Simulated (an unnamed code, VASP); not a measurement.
## Lu2SiF3: VASP beside the unnamed code

Contents of INCAR:

```
  ALGO = Fast
  EDIFF = 1E-6
  ENCUT = 520
  GGA = PE
  ISIF = 2
  ISMEAR = 0
  LASPH = True
  LCHARG = True
  LELF = True
  LREAL = False
  LVHAR = True
  LWAVE = False
  NBANDS = 46
  NELM = 80
  PREC = Accurate
  SIGMA = 0.1
```

File KPOINTS:

```
k-points
0
Gamma
  6 6 6
```

File POSCAR:

```
Lu2SiF3
1.0
   -2.4547964800      2.4547964800      3.9880814100
    2.4547964800     -2.4547964800      3.9880814100
    2.4547964800      2.4547964800     -3.9880814100
Lu Si F
2 1 3
Direct
    0.8097855700      0.8097855700      0.0000000000
    0.1902144300      0.1902144300      0.0000000000
    0.5000000000      0.5000000000      0.0000000000
    0.7500000000      0.2500000000      0.5000000000
    0.2500000000      0.7500000000      0.5000000000
    0.0000000000      0.0000000000      0.0000000000
```

Input for the unnamed code:

```yaml
crystal:
  lattice:
    - [-2.45479648, 2.45479648, 3.98808141]
    - [2.45479648, -2.45479648, 3.98808141]
    - [2.45479648, 2.45479648, -3.98808141]
  atoms:
    - { symbol: Lu, position: [0.80978557, 0.80978557, 0.0] }
    - { symbol: Lu, position: [0.19021443, 0.19021443, 0.0] }
    - { symbol: Si, position: [0.5, 0.5, 0.0] }
    - { symbol: F, position: [0.75, 0.25, 0.5] }
    - { symbol: F, position: [0.25, 0.75, 0.5] }
    - { symbol: F, position: [0.0, 0.0, 0.0] }
basis:
  ecutwfc: 420
kpoints:
  mp_grid: { grid: [6, 6, 6] }
hamiltonian:
  xc: pbe
scf:
  occupations: { method: gaussian, width: 0.1 }
  lower_state_search: "off"
output:
  forces: true
  stress: true
  eigenvalues: true
```

Alike in both runs: task single point; functional PBE; k mesh 6 × 6 × 6; occupations gaussian, width 0.1 eV; no spin polarisation.

```csv
,VASP,unnamed code
version,VASP 6.6.1,unnamed code
potentials or method,"VASP PAW PBE potentials, release 64 (Lu, Si, F)","scalar-relativistic, plane waves, PAW"
plane-wave cutoff (eV),520,420
valence electrons in the cell,75,75
```

|  | VASP | unnamed code | unnamed code less VASP |
| --- | --- | --- | --- |
| gap on the k mesh at the Fermi level (eV) | none | none | - |
| rms of the force components (eV/Å) | 12.854 | 10.668 | -2.1860 |

Atom by atom the forces differ by 2.186 eV/Å (rms over components). A gap of «none» marks a metal or a gap that the smearing closes.

Neither program's run includes spin-orbit coupling.

Cost of the runs:

|  | VASP | unnamed code |
| --- | --- | --- |
| wall time | not given | 7.3 s |
| run on | 1 core | 1 thread |
| processor | virtual AMD Turin | Intel Xeon Platinum 8488C (Sapphire Rapids) |
| launch command | `mpirun -np 1 vasp_std > vasp.out` | `dft run input.yaml --threads 1 --pin off --max-ram 2560MiB --backend cpu --events-out ev --progress --plain --runs-dir out` |

Each time is that of a single run on a host shared with other jobs, which can slow it. A run may also have computed things that aren't shown. The unnamed code was a development build. These times show the scale of the cost.
